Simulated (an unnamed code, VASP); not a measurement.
# Two plane-wave programs on Si2W

```xyz
3
Lattice="-1.5396 1.5396 4.4995 1.5396 -1.5396 4.4995 1.5396 1.5396 -4.4995" Properties=species:S:1:pos:R:3 pbc="T T T"
Si    0.0000    0.0000    3.0108
Si    0.0000    0.0000    5.9882
W     0.0000    0.0000    0.0000
```

Alike in both runs: task single point; functional PBE; k mesh 18 × 18 × 18; occupations gaussian, width 0.15 eV; no spin polarisation.

|  | VASP | unnamed code |
| --- | --- | --- |
| version | VASP 6.6.1 | unnamed code |
| potentials or method | VASP PAW PBE potentials, release 64 (Si, W_sv) | scalar-relativistic, plane waves, PAW |
| plane-wave cutoff (eV) | 520 | 420 |
| valence electrons in the cell | 22 | 22 |

VASP gave:

```
gap on the k mesh at the Fermi level (eV)                     : none
pressure (GPa)                                                : -4.4
traceless stress, the component that is largest in VASP (GPa) : -29.24
rms of the force components (eV/Å)                            : 0.187
```

Question: What did the unnamed code give for the same quantities?

Answer: gap on the k mesh at the Fermi level (eV): none; pressure (GPa): -4.5; traceless stress, the component that is largest in VASP (GPa): -29.20; rms of the force components (eV/Å): 0.191.

Atom by atom the forces differ by 0.004 eV/Å (rms over components). A gap of «none» marks a metal or a gap that the smearing closes.

Neither program's run includes spin-orbit coupling.

Cost of the runs:

- unnamed code: 25 s of wall time on 2 threads of an Arm Neoverse N1, started by `dft run input.yaml --threads 2 --pin off --max-ram 4096MiB --backend cpu --events-out ev --progress --plain --runs-dir out`.

Each run was timed once on a host shared with other jobs, which can slow it. A time includes anything else that the run computed. The unnamed code was a development build.
